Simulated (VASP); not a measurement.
## AlN: relaxation of the atoms with PBEsol

AlN:

```
Al N
1.0
     3.14492    0.00000    0.00000
    -1.57246    2.68876    0.00000
     0.00000    0.00000    4.97353
Al N
2 2
Direct
  0.33294 0.66588 0.99951
  0.66706 0.33412 0.49951
  0.33200 0.66400 0.38249
  0.66800 0.33600 0.88249
```

This cell differs from its parent crystal: strained cell.

```
Program                : VASP 6.6.1
Task                   : relaxation of the atoms
Functional             : PBEsol
Potentials or basis    : VASP PAW PBE potentials, release 64 (Al, N)
Cutoff                 : 520 eV
k mesh                 : 8 × 8 × 4
Occupations            : gaussian, width 0.02 eV
Spin                   : no spin polarisation
Dipole correction      : no
Further INCAR settings : ALGO = Normal; EDIFF = 1e-07; IBRION = 2; EDIFFG = -0.002; NSW = 60
```

* Energy gained by relaxing: 0.0 meV/atom
* Ionic steps: 3
* Pressure after relaxing: -1.1 GPa
* Band gap on the k mesh: 4.04 eV

Stress tensor (GPa, compression positive):
```
-3.15  0.00  0.00
 0.00 -0.09  0.00
 0.00  0.00 -0.08
```

Final structure:
```
Al N
1.0
     3.14492    0.00000    0.00000
    -1.57246    2.68876    0.00000
     0.00000    0.00000    4.97353
Al N
2 2
Direct
  0.33297 0.66594 0.99949
  0.66703 0.33406 0.49949
  0.33204 0.66408 0.38251
  0.66796 0.33592 0.88251
```

Levels at points of the mesh, in eV from the valence-band top:
```
           k point  band 4  band 5  band 6  band 7  band 8  band 9  band 10  band 11  band 12
(0.00, 0.00, 0.00)   -1.00   -0.88   -0.31   -0.23    0.00    4.04     6.41    10.45    10.76
(0.50, 0.00, 0.00)   -4.23   -3.41   -2.12   -1.84   -0.70    5.64     5.70     8.03    10.07
(0.00, 0.50, 0.00)   -4.17   -3.37   -2.27   -1.79   -0.81    5.48     5.61     7.90    10.13
(0.00, 0.00, 0.50)   -3.35   -0.66   -0.66   -0.56   -0.56    6.27     6.27    10.14    10.14
(0.50, 0.00, 0.50)   -5.69   -1.49   -1.49   -1.38   -1.38    5.15     5.15     9.09     9.09
(0.00, 0.50, 0.50)   -5.63   -1.62   -1.62   -1.39   -1.39    5.12     5.12     9.01     9.01
```

Run time: 77 s on 1 thread of Oxide Virtual Turin-like Processor (shared host), peak memory 0.14 GiB.

Caveat: the cell differs from its parent crystal (strained cell); the PAW data sets were made with another functional, which shifts forces and pressure a little.
